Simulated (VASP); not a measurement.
# CoPdO2 (P1) in VASP: notebook

The runs below take CoPdO2 through single point, with r2SCAN+U.

Everything below comes from runs of VASP 6.6.1. Logs are shortened: lines on timing, memory, paths and dates and some standing lists are left out, and cuts for length are marked.

## (1) The cell of the first run

The typed cell holds 4 atoms: a = 2.909 Å, b = 2.931 Å, c = 6.215 Å, α = 104.22°, β = 104.17°, γ = 59.41°.

## (2) Single point, r2SCAN+U, collinear spin, ferrimagnetic start

Contents of POSCAR:

```
CoPdO2
1.0
    1.4361110000      2.5298360000     -0.0132690000
   -1.4577630000      2.5423370000     -0.0136620000
    0.0080400000     -1.7232970000      5.9714560000
Pd Co O
1 1 2
Direct
    0.9161630000      0.0545730000      0.9546330000
    0.4940640000      0.5766840000      0.4864470000
    0.1415860000      0.1885830000      0.3285420000
    0.9939030000      0.8710630000      0.6319980000
```

Contents of INCAR.step1:

```
SYSTEM = CoPdO2
  PREC = Accurate
  ENCUT = 520
  ISMEAR = -5
  SIGMA = 0.0816
  LREAL = .False.
  LASPH = .True.
  NELM = 150
  ISPIN = 2
  MAGMOM = -0.01 -0.02 0.02 -0.01
  LMAXMIX = 4
  LDAU = .True.
  LDAUTYPE = 2
  LDAUL = 2 2 -1
  LDAUU = 0.74 5.21 0
  LDAUJ = 0 0 0
  NBANDS = 28
  GGA = PE
  ALGO = Normal
  EDIFF = 1E-4
  LWAVE = .True.
  LCHARG = .False.
```

Contents of INCAR.step2:

```
SYSTEM = CoPdO2
  PREC = Accurate
  ENCUT = 520
  EDIFF = 1E-7
  ISMEAR = -1
  SIGMA = 0.0816
  LREAL = .False.
  LASPH = .True.
  NELM = 150
  ALGO = Normal
  ISIF = 2
  LWAVE = .False.
  LCHARG = .False.
  ISPIN = 2
  MAGMOM = -0.01 -0.02 0.02 -0.01
  LORBIT = 10
  LMAXMIX = 4
  LDAU = .True.
  LDAUTYPE = 2
  LDAUL = 2 2 -1
  LDAUU = 0.74 5.21 0
  LDAUJ = 0 0 0
  LDAUPRINT = 1
  METAGGA = R2SCAN
  LMIXTAU = .True.
  NBANDS = 28
  ISTART = 1
```

Contents of KPOINTS:

```
Automatic mesh
0
Gamma
  7 7 3
  0 0.5 0
```

Potentials or basis: VASP PAW PBE potentials, release 64 (Pd, Co, O).

The run is started by

```console
$ cat potpaw_PBE.64/Pd/POTCAR potpaw_PBE.64/Co/POTCAR potpaw_PBE.64/O/POTCAR > POTCAR
$ cp INCAR.step1 INCAR
$ mpirun -np 1 vasp_std > vasp.out
$ cp INCAR.step2 INCAR
$ mpirun -np 1 vasp_std > vasp.out
```

OUTCAR:

```text
SYSTEM = CoPdO2
   PREC = Accurate
   ENCUT = 520
   EDIFF = 1E-7
   ISMEAR = -1
   LREAL = .False.
   LASPH = .True.
   NELM = 150
   ISIF = 2
   ISPIN = 2
   LORBIT = 10
   METAGGA = R2SCAN
   ISTART = 1

 ion  position               nearest neighbor table
   1  0.916  0.055  0.955-   4 1.98   3 2.25   2 3.15
   2  0.494  0.577  0.486-   4 1.63   3 1.86   3 1.93   4 1.98   3 2.00   4 2.10   1 3.15
   3  0.142  0.189  0.329-   2 1.86   2 1.93   2 2.00   1 2.25
   4  0.994  0.871  0.632-   2 1.63   2 1.98   1 1.98   2 2.10

  LATTYP: Found a triclinic cell.
 ALAT       =     8.4712782932
 B/A-ratio  =     0.8761286198
 C/A-ratio  =     0.9045930602
 COS(alpha) =     0.0007945853
 COS(beta)  =     0.5810294855
 COS(gamma) =     0.8092608049

  Lattice vectors:

 A1 = (  -1.4224990000,  -5.8787120000,  -5.9312560000)
 A2 = (   2.9074860000,  -3.3613770000,  -5.9441320000)
 A3 = (  -5.7660960000,  -5.0471710000,   0.0261450000)

Analysis of symmetry for initial positions (statically):
=====================================================================
 Subroutine PRICEL returns:
 Original cell was already a primitive cell.

 Routine SETGRP: Setting up the symmetry group for a
 triclinic supercell.

 Subroutine GETGRP returns: Found  1 space group operations
 (whereof  1 operations were pure point group operations)
 out of a pool of  2 trial point group operations.

The static configuration has the point symmetry C_1 .

Analysis of symmetry for dynamics (positions and initial velocities):
=====================================================================
 Subroutine PRICEL returns:
 Original cell was already a primitive cell.

 Routine SETGRP: Setting up the symmetry group for a
 triclinic supercell.

 Subroutine GETGRP returns: Found  1 space group operations
 (whereof  1 operations were pure point group operations)
 out of a pool of  2 trial point group operations.

The dynamic configuration has the point symmetry C_1 .

Analysis of structural, dynamic, and magnetic symmetry:
=====================================================================
 Subroutine PRICEL returns:
 Original cell was already a primitive cell.

 Routine SETGRP: Setting up the symmetry group for a
 triclinic supercell.

 Subroutine GETGRP returns: Found  1 space group operations
 (whereof  1 operations were pure point group operations)
 out of a pool of  2 trial point group operations.

The overall configuration has the point symmetry C_1 .

 Subroutine INISYM returns: Found  1 space group operations
 (whereof  1 operations are pure point group operations),
 and found     1 'primitive' translations

----------------------------------------------------------------------------------------

                                     Primitive cell

  volume of cell :      43.7572

  direct lattice vectors                    reciprocal lattice vectors
     1.436111000  2.529836000 -0.013269000     0.346409177  0.198935252  0.056944134
    -1.457763000  2.542337000 -0.013662000    -0.344718670  0.195985399  0.057023377
     0.008040000 -1.723297000  5.971456000    -0.000018931  0.000890440  0.167720342
[... 145 lines left out ...]
  0.0009  0.9436  0.0288 -0.0035 -0.0019
  0.0030  0.0288  0.6024  0.0582 -0.0080
 -0.0039 -0.0035  0.0582  0.9354  0.0029
  0.0078 -0.0019 -0.0080  0.0029  0.8913

 occupancies and eigenvectors

  o =  0.5898  v =  0.0000  0.0000  0.0000  0.0000  0.0000 -0.0125 -0.0814  0.9822 -0.1667  0.0275      0.0000  0.0000  0.0000  0.0000  0.0000  0.0000  0.0000  0.0000  0.0000  0.0000
  o =  0.5898  v = -0.0126 -0.0815  0.9822 -0.1667  0.0276  0.0000  0.0000  0.0000  0.0000  0.0000      0.0000  0.0000  0.0000  0.0000  0.0000  0.0000  0.0000  0.0000  0.0000  0.0000
  o =  0.8818  v =  0.0000  0.0000  0.0000  0.0000  0.0000  0.7713 -0.0429  0.0328  0.0521 -0.6320      0.0000  0.0000  0.0000  0.0000  0.0000  0.0000  0.0000  0.0000  0.0000  0.0000
  o =  0.8818  v =  0.7716 -0.0429  0.0329  0.0518 -0.6317  0.0000  0.0000  0.0000  0.0000  0.0000      0.0000  0.0000  0.0000  0.0000  0.0000  0.0000  0.0000  0.0000  0.0000  0.0000
  o =  0.8977  v =  0.0000  0.0000  0.0000  0.0000  0.0000 -0.6337 -0.0262  0.0079 -0.0204 -0.7729      0.0000  0.0000  0.0000  0.0000  0.0000  0.0000  0.0000  0.0000  0.0000  0.0000
  o =  0.8977  v = -0.6334 -0.0262  0.0080 -0.0205 -0.7731  0.0000  0.0000  0.0000  0.0000  0.0000      0.0000  0.0000  0.0000  0.0000  0.0000  0.0000  0.0000  0.0000  0.0000  0.0000
  o =  0.9445  v =  0.0000  0.0000  0.0000  0.0000  0.0000  0.0534  0.6183 -0.0790 -0.7788 -0.0450      0.0000  0.0000  0.0000  0.0000  0.0000  0.0000  0.0000  0.0000  0.0000  0.0000
  o =  0.9445  v =  0.0534  0.6166 -0.0793 -0.7801 -0.0448  0.0000  0.0000  0.0000  0.0000  0.0000      0.0000  0.0000  0.0000  0.0000  0.0000  0.0000  0.0000  0.0000  0.0000  0.0000
  o =  0.9471  v =  0.0000  0.0000  0.0000  0.0000  0.0000 -0.0225  0.7801  0.1672  0.6021 -0.0222      0.0000  0.0000  0.0000  0.0000  0.0000  0.0000  0.0000  0.0000  0.0000  0.0000
  o =  0.9471  v = -0.0223  0.7814  0.1671  0.6004 -0.0223  0.0000  0.0000  0.0000  0.0000  0.0000      0.0000  0.0000  0.0000  0.0000  0.0000  0.0000  0.0000  0.0000  0.0000  0.0000

atom =   2  type =  2  l = 2

 onsite density matrix

spin component  1

  0.7639 -0.0351 -0.0285  0.2857  0.0451
 -0.0351  0.5759  0.0048 -0.0018  0.2984
 -0.0285  0.0048  0.9795  0.0307 -0.0019
  0.2857 -0.0018  0.0307  0.6076 -0.0348
  0.0451  0.2984 -0.0019 -0.0348  0.7731

spin component  2

  0.7632 -0.0351 -0.0277  0.2858  0.0456
 -0.0351  0.5764  0.0056 -0.0023  0.2984
 -0.0277  0.0056  0.9797  0.0298 -0.0025
  0.2858 -0.0023  0.0298  0.6085 -0.0348
  0.0456  0.2984 -0.0025 -0.0348  0.7728

 occupancies and eigenvectors

  o =  0.3222  v =  0.3971  0.6269  0.0325 -0.4564 -0.4897  0.0000  0.0000  0.0000  0.0000  0.0000      0.0000  0.0000  0.0000  0.0000  0.0000  0.0000  0.0000  0.0000  0.0000  0.0000
  o =  0.3225  v =  0.0000  0.0000  0.0000  0.0000  0.0000  0.3977  0.6270  0.0302 -0.4550 -0.4907      0.0000  0.0000  0.0000  0.0000  0.0000  0.0000  0.0000  0.0000  0.0000  0.0000
  o =  0.4211  v = -0.4530  0.5169 -0.0644  0.6507 -0.3163  0.0000  0.0000  0.0000  0.0000  0.0000      0.0000  0.0000  0.0000  0.0000  0.0000  0.0000  0.0000  0.0000  0.0000  0.0000
  o =  0.4213  v =  0.0000  0.0000  0.0000  0.0000  0.0000 -0.4540  0.5164 -0.0639  0.6508 -0.3155      0.0000  0.0000  0.0000  0.0000  0.0000  0.0000  0.0000  0.0000  0.0000  0.0000
  o =  0.9773  v =  0.0000  0.0000  0.0000  0.0000  0.0000  0.5363  0.1576  0.6492  0.4419  0.2662      0.0000  0.0000  0.0000  0.0000  0.0000  0.0000  0.0000  0.0000  0.0000  0.0000
  o =  0.9773  v =  0.5363  0.1570  0.6488  0.4425  0.2666  0.0000  0.0000  0.0000  0.0000  0.0000      0.0000  0.0000  0.0000  0.0000  0.0000  0.0000  0.0000  0.0000  0.0000  0.0000
  o =  0.9862  v =  0.0000  0.0000  0.0000  0.0000  0.0000  0.4638  0.1987 -0.7485  0.2590  0.3437      0.0000  0.0000  0.0000  0.0000  0.0000  0.0000  0.0000  0.0000  0.0000  0.0000
  o =  0.9862  v =  0.4637  0.2009 -0.7484  0.2566  0.3444  0.0000  0.0000  0.0000  0.0000  0.0000      0.0000  0.0000  0.0000  0.0000  0.0000  0.0000  0.0000  0.0000  0.0000  0.0000
  o =  0.9932  v =  0.0000  0.0000  0.0000  0.0000  0.0000 -0.3647  0.5252  0.1152 -0.3273  0.6861      0.0000  0.0000  0.0000  0.0000  0.0000  0.0000  0.0000  0.0000  0.0000  0.0000
  o =  0.9932  v = -0.3667  0.5242  0.1172 -0.3266  0.6859  0.0000  0.0000  0.0000  0.0000  0.0000      0.0000  0.0000  0.0000  0.0000  0.0000  0.0000  0.0000  0.0000  0.0000  0.0000

 number of electron      31.0000001 magnetization      -0.0000674

 Free energy of the ion-electron system (eV)
  ---------------------------------------------------
  ext. energy  EPLUGINS =         0.00000000
  ---------------------------------------------------
  free energy    TOTEN  =       -47.35413386 eV

  energy without entropy =      -47.34172773  energy(sigma->0) =      -47.34793079

 E-fermi :   6.3956     XC(G=0): -12.8215

 val. band max:        6.2627266025   @ k =   0.0000   0.3571   0.3333
 cond. band min:       6.5017827413   @ k =  -0.4286  -0.2143   0.3333
 fundamental gap:      0.2390561388
 Fermi energy:         6.3956210401

 spin component 1

 k-point     1 :       0.0000    0.0714   -0.0000
  band No.  band energies     occupation
      1     -14.9770      1.00000
      2     -12.7080      1.00000
      3      -1.8399      1.00000
      4      -0.0305      1.00000
      5       0.1346      1.00000
      6       1.5576      1.00000
[... 1433 lines left out ...]
     26      23.1438      0.00000
     27      25.4081      0.00000

 [... further k-points ...]

 [bands above 27 left out]

------------------------ aborting loop because EDIFF is reached ----------------------------------------

  FORCE on cell =-STRESS in cart. coord.  units (eV):
  Direction    XX          YY          ZZ          XY          YZ          ZX
  --------------------------------------------------------------------------------------
  -------------------------------------------------------------------------------------
  Total        0.9744170     -1.2753390      1.8276522      2.5872963     -1.3678645     -4.7372182
  in kB       35.6784126    -46.6967091     66.9197351     94.7342064    -50.0845464   -173.4538868
  external PRESSURE =      18.6338129 kB  Pullay stress =       0.0000000 kB

 VOLUME and BASIS-vectors are now :
 -----------------------------------------------------------------------------
  energy-cutoff  :      520.00
  volume of cell :       43.76
      direct lattice vectors                 reciprocal lattice vectors
     1.436111000  2.529836000 -0.013269000     0.346409177  0.198935252  0.056944134
    -1.457763000  2.542337000 -0.013662000    -0.344718670  0.195985399  0.057023377
     0.008040000 -1.723297000  5.971456000    -0.000018931  0.000890440  0.167720342

 POSITION                                       TOTAL-FORCE (eV/Angst)
 -----------------------------------------------------------------------------------
      1.24383      0.81137      5.68765         1.147886      1.231117      1.885567
     -0.12723      1.87773      2.89036         6.169459      3.927894     -3.729594
     -0.06893      0.27146      1.95742        -0.525716     -1.667892     -1.330704
      0.16263      3.63983      3.74886        -6.791629     -3.491119      3.174731
 -----------------------------------------------------------------------------------
    total drift:                                0.000155     -0.000907      0.006357

  FREE ENERGIE OF THE ION-ELECTRON SYSTEM (eV)
  ---------------------------------------------------
  free  energy   TOTEN  =       -47.3541338555 eV

  energy  without entropy=      -47.3417277318  energy(sigma->0) =      -47.34793079

 total charge

# of ion       s       p       d       tot
------------------------------------------
    1        0.426   0.354   8.485   9.265
    2        0.465   0.721   7.360   8.546
    3        1.566   3.445   0.000   5.012
    4        1.570   3.533   0.000   5.103
--------------------------------------------------
tot          4.027   8.054  15.845  27.926

 magnetization (x)

# of ion       s       p       d       tot
------------------------------------------
    1        0.000   0.000   0.000   0.000
    2       -0.000  -0.000  -0.000  -0.000
    3        0.000   0.000   0.000   0.000
    4        0.000   0.000   0.000   0.000
--------------------------------------------------
tot          0.000   0.000  -0.000  -0.000
```

Wall time 11 min (1 thread of Intel Xeon 6975P-C (Granite Rapids), shared host); peak memory 0.32 GiB.

Results:

| Property | Result |
| --- | --- |
| Free energy | -47.3541 eV |
| Pressure | 1.9 GPa |
| Largest force | 8.270 eV/Å |
| Net moment | 0.00 μB per cell |
| Valence electrons inside the program's atomic spheres | Pd 9.27; Co 8.55; O 5.01, 5.10 |

Forces in eV/Å, atoms in the order of the input:
```
Pd   1.148  1.231  1.886
Co   6.169  3.928 -3.730
O   -0.526 -1.668 -1.331
O   -6.792 -3.491  3.175
```

Eigenvalues of the final occupation matrices:
```tsv
site	spin	trace	eigenvalues
site 1 d	1	4.26	0.59 0.88 0.90 0.94 0.95
site 1 d	2	4.26	0.59 0.88 0.90 0.94 0.95
site 2 d	1	3.70	0.32 0.42 0.98 0.99 0.99
site 2 d	2	3.70	0.32 0.42 0.98 0.99 0.99
```

Caveat: the k points lie up to 0.36 Å⁻¹ apart; the PAW data sets were made with another functional, which shifts forces and pressure a little; tetrahedron occupations give inexact forces and stress in metals. The state reached can hang on the start; a lower one may exist.

[end of part 1 of 2]
